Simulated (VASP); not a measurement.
## Si8Ni8O (a cell with a defect): single point with LDA

The system is Si8Ni8O (a cell with a defect).

```
Si Ni O
1.0
     0.00000    3.39706    5.59850
     5.13841    0.00000    5.59850
     5.13841    3.39706    0.00000
Si Ni O
8 8 1
Direct
  0.20954 0.34025 0.46879
  0.75340 0.83520 0.98390
  0.29143 0.15531 0.04182
  0.74719 0.66080 0.52516
  0.13917 0.77412 0.57090
  0.68823 0.23288 0.06729
  0.36085 0.72217 0.93868
  0.81213 0.26248 0.44064
  0.21456 0.48652 0.02630
  0.69320 0.98855 0.52920
  0.28646 0.00928 0.48345
  0.80639 0.50788 0.97965
  0.02959 0.77441 0.23961
  0.42355 0.35307 0.65315
  0.47081 0.72133 0.27010
  0.07670 0.14265 0.85856
  0.75219 0.24628 0.75301
```

```yaml
Program: VASP 6.6.1
Task: single point
Functional: LDA
Potentials_or_basis: VASP PAW LDA potentials, release 64 (Si, Ni, O)
Cutoff: 520 eV
k_mesh: 4 × 4 × 4
Occupations: methfessel-paxton, width 0.1 eV
Spin: no spin polarisation
```

```json
{"Pressure": "-0.4 GPa", "Largest force": "0.250 eV/Å", "Band gap on the k mesh": "zero (bands 59 and 60 overlap by 0.40 eV)"}
```

Forces in eV/Å, atoms in the order of the input:
```
Si  -0.074  0.120  0.072
Si  -0.185  0.036 -0.058
Si   0.068 -0.123 -0.090
Si   0.182 -0.031  0.048
Si  -0.193  0.025 -0.036
Si  -0.235  0.005  0.084
Si   0.196 -0.025  0.043
Si   0.209 -0.005 -0.070
Ni  -0.014  0.003  0.026
Ni  -0.041  0.047  0.088
Ni   0.016  0.000 -0.027
Ni   0.050 -0.039 -0.093
Ni  -0.024  0.048 -0.031
Ni  -0.033  0.083  0.111
Ni   0.021 -0.052  0.034
Ni   0.014 -0.124 -0.108
O    0.044  0.033  0.005
```

Stress tensor (GPa, compression positive):
```
-6.12  1.40  2.66
 1.40  0.28  1.87
 2.66  1.87  4.75
```

Levels at points of the mesh, in eV from the Fermi level:
```tsv
k point	band 57	band 58	band 59	band 60	band 61	band 62
(0.00, 0.00, 0.00)	-1.07	-0.46	-0.35	0.48	0.75	1.51
(0.50, 0.00, 0.00)	-0.86	-0.55	-0.23	-0.07	0.47	0.71
(0.00, 0.00, 0.50)	-0.79	-0.51	-0.32	0.04	0.30	0.80
(0.50, 0.50, 0.50)	-0.81	-0.71	-0.45	-0.08	0.33	0.71
(0.00, 0.50, 0.00)	-0.85	-0.50	-0.33	-0.10	0.57	0.76
(0.50, 0.50, 0.00)	-0.82	-0.36	-0.23	0.08	0.20	0.34
(0.50, 0.00, 0.50)	-0.64	-0.60	-0.41	0.54	0.91	1.00
(0.00, 0.50, 0.50)	-0.76	-0.41	0.29	0.40	0.58	0.93
```

Run time: 38 min on 1 thread of Intel Xeon 8259CL, on a shared host, peak memory 0.53 GiB.

Caveat: the run has no spin polarisation. Spin polarisation is off, so any magnetic state and its effect on volume and gap are missing.
